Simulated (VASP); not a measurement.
# Ta (Im-3m) in VASP: single point with PBEsol

Aim: the single point of Ta with PBEsol.

Everything below comes from runs of VASP 6.6.1. Logs are shortened: lines on timing, memory, paths and dates and some standing lists are left out, and cuts for length are marked.

## Step 1: The cell of the first run

Symmetry: Im-3m, No. 229, cubic system. The conventional cell has a = 3.280 Å, b = 3.280 Å, c = 3.280 Å, α = 90.00°, β = 90.00°, γ = 90.00°. Ta (site symmetry m-3m) has 14 Ta at 2.84 to 3.28 Å within 3.7 Å.

## Step 2: Single point, PBEsol

INCAR reads:

```
SYSTEM = Ta
PREC = Accurate
ENCUT = 500
EDIFF = 1E-6
ISMEAR = 0
SIGMA = 0.1
LREAL = .False.
LASPH = .True.
NELM = 120
ALGO = Normal
ISIF = 2
LWAVE = .False.
LCHARG = .True.
GGA = PS
LELF = .True.
LVHAR = .True.
NBANDS = 12
GGA_COMPAT = .False.
```

KPOINTS reads:

```
regular mesh
0
Gamma
  18 18 18
  0 0 0
```

POSCAR reads:

```
Ta
1.0
   -1.6402040226      1.6402040226      1.6402040226
    1.6402040226     -1.6402040226      1.6402040226
    1.6402040226      1.6402040226     -1.6402040226
Ta
1
Direct
    0.0000000000      0.0000000000      0.0000000000
```

Potentials or basis: VASP PAW PBE potentials, release 64 (Ta_pv).

Launch:

```
> cat potpaw_PBE.64/Ta_pv/POTCAR > POTCAR
> mpirun -np 1 vasp_std > vasp.out
```

OUTCAR:

```text
SYSTEM = Ta
   PREC = Accurate
   ENCUT = 500
   EDIFF = 1E-6
   ISMEAR = 0
   LREAL = .False.
   LASPH = .True.
   NELM = 120
   ISIF = 2
   GGA = PS

 ion  position               nearest neighbor table
   1  0.000  0.000  0.000-

  LATTYP: Found a body centered cubic cell.
 ALAT       =     3.2804080452

  Lattice vectors:

 A1 = (  -1.6402040226,   1.6402040226,   1.6402040226)
 A2 = (   1.6402040226,  -1.6402040226,   1.6402040226)
 A3 = (   1.6402040226,   1.6402040226,  -1.6402040226)

Analysis of symmetry for initial positions (statically):
=====================================================================
 Subroutine PRICEL returns:
 Original cell was already a primitive cell.

 Routine SETGRP: Setting up the symmetry group for a
 body centered cubic supercell.

 Subroutine GETGRP returns: Found 48 space group operations
 (whereof 48 operations were pure point group operations)
 out of a pool of 48 trial point group operations.

The static configuration has the point symmetry O_h .

Analysis of symmetry for dynamics (positions and initial velocities):
=====================================================================
 Subroutine PRICEL returns:
 Original cell was already a primitive cell.

 Routine SETGRP: Setting up the symmetry group for a
 body centered cubic supercell.

 Subroutine GETGRP returns: Found 48 space group operations
 (whereof 48 operations were pure point group operations)
 out of a pool of 48 trial point group operations.

The dynamic configuration has the point symmetry O_h .

 Subroutine INISYM returns: Found 48 space group operations
 (whereof 48 operations are pure point group operations),
 and found     1 'primitive' translations

----------------------------------------------------------------------------------------

                                     Primitive cell

  volume of cell :      17.6504

  direct lattice vectors                    reciprocal lattice vectors
    -1.640204023  1.640204023  1.640204023     0.000000000  0.304840125  0.304840125
     1.640204023 -1.640204023  1.640204023     0.304840125  0.000000000  0.304840125
     1.640204023  1.640204023 -1.640204023     0.304840125  0.304840125  0.000000000

  length of vectors
     2.840916702  2.840916702  2.840916702     0.431109040  0.431109040  0.431109040

  position of ions in fractional coordinates (direct lattice)
     0.000000000  0.000000000  0.000000000

  ion indices of the primitive-cell ions
   primitive index   ion index
                 1           1

----------------------------------------------------------------------------------------

 KPOINTS: regular mesh

Automatic generation of k-mesh.
 Grid dimensions read from file:
 generate k-points for:   18   18   18

 Generating k-lattice:

  Cartesian coordinates                     Fractional coordinates (reciprocal lattice)
     0.000000000  0.016935563  0.016935563     0.055555556  0.000000000  0.000000000
     0.016935563  0.000000000  0.016935563     0.000000000  0.055555556  0.000000000
     0.016935563  0.016935563  0.000000000     0.000000000  0.000000000  0.055555556

  Length of vectors
     0.023950502  0.023950502  0.023950502

  Shift w.r.t. Gamma in fractional coordinates (k-lattice)
     0.000000000  0.000000000  0.000000000

 Subroutine IBZKPT returns following result:
 ===========================================

 Found    195 irreducible k-points:

 Following reciprocal coordinates:
            Coordinates               Weight
  0.000000  0.000000  0.000000      1.000000
  0.055556  0.000000  0.000000     12.000000
  0.111111  0.000000  0.000000     12.000000
  0.166667  0.000000  0.000000     12.000000
  0.222222  0.000000  0.000000     12.000000
  0.277778  0.000000  0.000000     12.000000
[... 16 lines left out ...]
  0.333333  0.111111  0.000000     48.000000
  0.388889  0.111111  0.000000     48.000000
 [... further k-points ...]
   k-points           NKPTS =    195   k-points in BZ     NKDIM =    195   number of bands    NBANDS=     12
   number of dos      NEDOS =    301   number of ions     NIONS =      1
   total plane-waves  NPLWV =  13824
   dimension x,y,z NGX =    24 NGY =   24 NGZ =   24
   dimension x,y,z NGXF=    48 NGYF=   48 NGZF=   48
   ions per type =               1
   NGX,Y,Z   is equivalent  to a cutoff of  14.04, 14.04, 14.04 a.u.
   NGXF,Y,Z  is equivalent  to a cutoff of  28.09, 28.09, 28.09 a.u.
 SYSTEM =  Ta
   PREC   = accura    normal or accurate (medium, high low for compatibility)
   ISTART =      0    job   : 0-new  1-cont  2-samecut
   ICHARG =      2    charge: 1-file 2-atom 10-const
   ISPIN  =      1    spin polarized calculation?
   LNONCOLLINEAR =      F non collinear calculations
   LSORBIT =      F    spin-orbit coupling
   LASPH  =      T    aspherical Exc in radial PAW
   ENCUT  =  500.0 eV  36.75 Ry    6.06 a.u.   5.18  5.18  5.18*2*pi/ulx,y,z
   NELM   =    120;   NELMIN=  2; NELMDL= -5     # of ELM steps
   EDIFF  = 0.1E-05   stopping-criterion for ELM
   LREAL  =      F    real-space projection
   EDIFFG = 0.1E-04   stopping-criterion for IOM
   NSW    =      0    number of steps for IOM
   IBRION =     -1    ionic relax: 0-MD 1-quasi-New 2-CG
   NFREE  =      0    steps in history (QN), initial steepest desc. (CG)
   ISIF   =      2    stress and relaxation
   ISYM   =      2    0-nonsym 1-usesym 2-fastsym
   POTIM  = 0.5000    time-step for ionic-motion
   TEBEG  =    0.0;   TEEND  =   0.0 temperature during run
   PSTRESS=    0.0 pullay stress
   NELECT =      11.0000    total number of electrons
   NUPDOWN=      -1.0000    fix difference up-down
   EMIN   =  10.00;   EMAX   =-10.00  energy-range for DOS
   EFERMI =   0.00;   METHOD = LEGACY
   ISMEAR =     0;   SIGMA  =   0.10  broadening in eV -4-tet -1-fermi 0-gaus
   EFERMI_NEDOS =   21; number of points for ismear=-14 and -15
   IALGO  =     38    algorithm
   IMIX   =      4    mixing-type and parameters
     AMIX     =   0.40;   BMIX     =  1.00
     AMIX_MAG =   1.60;   BMIX_MAG =  1.00
  volume/ion in A,a.u.               =      17.65       119.11
  Fermi-wavevector in a.u.,A,eV,Ry     =   1.398367  2.642531 26.605247  1.955430
  Thomas-Fermi vector in A             =   2.521532
   LORBIT       =      0    0 simple, 1 ext, 2 COOP (PROOUT), +10 PAW based schemes
   GGA     = PS    functional components
   LHFCALC =     F    Hartree Fock is set to
   AEXX    =    0.0000 exact exchange contribution
   IVDW    =     0    specifies the selected vdW correction
   LEPSILON=     F    determine dielectric tensor
   LRPA    =     F    only Hartree local field effects (RPA)
 non-spin polarized calculation
 Gauss-broadening in eV      SIGMA  =   0.10
  energy-cutoff  :      500.00
  volume of cell :       17.65
 maximum number of plane-waves:       468
 NGX is ok and might be reduce to    24

 number of electron      11.0000002 magnetization

 Free energy of the ion-electron system (eV)
  ---------------------------------------------------
  ext. energy  EPLUGINS =         0.00000000
  ---------------------------------------------------
  free energy    TOTEN  =       -12.55528705 eV

  energy without entropy =      -12.54934297  energy(sigma->0) =      -12.55231501

 E-fermi :   5.4936     XC(G=0): -12.8321

 val. band max:        5.4930763364   @ k =  -0.2778   0.3889   0.1111
 cond. band min:       5.4964412759   @ k =  -0.1667   0.2222   0.0556
 fundamental gap:      0.0033649395
 Fermi energy:         5.4936436846

 k-point     1 :       0.0000    0.0000    0.0000
  band No.  band energies     occupation
      1     -27.4566      2.00000
      2     -27.4566      2.00000
      3     -27.4566      2.00000
      4      -2.5221      2.00000
      5       6.2060      0.00000
      6       6.2060      0.00000
      7       6.2060      0.00000
      8       9.5485      0.00000
      9       9.5485      0.00000
     10      20.6212      0.00000
     11      20.6212      0.00000
     12      20.6212      0.00000

 k-point     2 :       0.0556    0.0000    0.0000
  band No.  band energies     occupation
      1     -27.4983      2.00000
      2     -27.4693      2.00000
      3     -27.4569      2.00000
      4      -2.3797      2.00000
      5       6.1128      0.00000
      6       6.1802      0.00000
      7       6.3454      0.00000
      8       9.3938      0.00000
      9       9.5484      0.00000
     10      20.2210      0.00000
     11      20.7516      0.00000
     12      20.8698      0.00000

 k-point     3 :       0.1111    0.0000    0.0000
  band No.  band energies     occupation
      1     -27.6170      2.00000
      2     -27.5058      2.00000
      3     -27.4576      2.00000
      4      -1.9677      2.00000
      5       5.8561      0.00000
      6       6.0705      0.00000
      7       6.7591      0.00000
      8       9.0713      0.00000
      9       9.5561      0.00000
     10      20.2201      0.00000
     11      21.0817      0.00000
     12      21.5905      0.00000

 k-point     4 :       0.1667    0.0000    0.0000
  band No.  band energies     occupation
      1     -27.7946      2.00000
      2     -27.5612      2.00000
      3     -27.4587      2.00000
      4      -1.3345      2.00000
      5       5.4924      1.01348
      6       5.8250      0.00000
      7       7.4344      0.00000
      8       8.8518      0.00000
      9       9.5916      0.00000
     10      20.2190      0.00000
     11      21.3783      0.00000
     12      22.7209      0.00000

 k-point     5 :       0.2222    0.0000    0.0000
  band No.  band energies     occupation
      1     -28.0063      2.00000
      2     -27.6283      2.00000
      3     -27.4601      2.00000
      4      -0.5705      2.00000
      5       5.0859      2.00000
      6       5.5043      0.88012
      7       8.3479      0.00000
      8       8.8700      0.00000
      9       9.6758      0.00000
     10      20.2162      0.00000
     11      21.1997      0.00000
     12      23.0694      0.00000
[... 228 lines left out ...]
      1     -28.2531      2.00000
      2     -27.7116      2.00000
      3     -27.5127      2.00000
      4       0.5374      2.00000
      5       4.6664      2.00000
      6       4.9993      2.00000
      7       8.6825      0.00000
      8      10.0226      0.00000
      9      10.1866      0.00000
     10      20.1790      0.00000
     11      20.5052      0.00000
     12      22.1225      0.00000

 k-point    22 :       0.2778    0.1111    0.0000
  band No.  band energies     occupation
      1     -28.4214      2.00000
      2     -27.7905      2.00000
      3     -27.5165      2.00000
      4       1.1031      2.00000
      5       4.3591      2.00000
      6       5.1101      2.00000
      7       8.9691      0.00000
      8      10.3139      0.00000
      9      11.2943      0.00000
     10      19.2667      0.00000
     11      20.2134      0.00000
     12      20.8063      0.00000

 k-point    23 :       0.3333    0.1111    0.0000
  band No.  band energies     occupation
      1     -28.5549      2.00000
      2     -27.8554      2.00000
      3     -27.5191      2.00000
      4       1.3602      2.00000
      5       4.1364      2.00000
      6       5.5996      0.13419
      7       9.2364      0.00000
      8      10.4443      0.00000
      9      12.5562      0.00000
     10      18.1947      0.00000
     11      19.4440      0.00000
     12      20.2497      0.00000

 k-point    24 :       0.3889    0.1111    0.0000
  band No.  band energies     occupation
      1     -28.6405      2.00000
      2     -27.8977      2.00000
      3     -27.5207      2.00000
      4       1.4133      2.00000
      5       3.9995      2.00000
      6       6.2136      0.00000
      7       9.3058      0.00000
      8      10.6412      0.00000
      9      13.5918      0.00000
     10      17.2579      0.00000
     11      18.6491      0.00000
     12      20.2390      0.00000

 [... further k-points ...]
[... 5 lines left out ...]
  --------------------------------------------------------------------------------------
  -------------------------------------------------------------------------------------
  Total        0.0213185      0.0213185      0.0213185      0.0000000      0.0000000     -0.0000000
  in kB        1.9351494      1.9351494      1.9351494      0.0000000      0.0000000     -0.0000000
  external PRESSURE =       1.9351494 kB  Pullay stress =       0.0000000 kB

 VOLUME and BASIS-vectors are now :
 -----------------------------------------------------------------------------
  energy-cutoff  :      500.00
  volume of cell :       17.65
      direct lattice vectors                 reciprocal lattice vectors
    -1.640204023  1.640204023  1.640204023     0.000000000  0.304840125  0.304840125
     1.640204023 -1.640204023  1.640204023     0.304840125  0.000000000  0.304840125
     1.640204023  1.640204023 -1.640204023     0.304840125  0.304840125  0.000000000

 POSITION                                       TOTAL-FORCE (eV/Angst)
 -----------------------------------------------------------------------------------
      0.00000      0.00000      0.00000         0.000000      0.000000      0.000000
 -----------------------------------------------------------------------------------
    total drift:                                0.000000      0.000000     -0.000000

  FREE ENERGIE OF THE ION-ELECTRON SYSTEM (eV)
  ---------------------------------------------------
  free  energy   TOTEN  =       -12.5552870466 eV

  energy  without entropy=      -12.5493429731  energy(sigma->0) =      -12.55231501
```

It took 22 s on 1 thread of Intel Xeon 8481C, shared host; peak memory 0.17 GiB.

What came out:

```yaml
Free_energy: -12.5553 eV
Pressure: 0.2 GPa
Band_gap_on_the_k_mesh: zero (an odd number of electrons rules out a gap without spin polarisation)
```

Caveat: the PAW data sets were made with another functional, which shifts forces and pressure a little; spin-orbit coupling is left out, which moves the levels of the heavy elements.
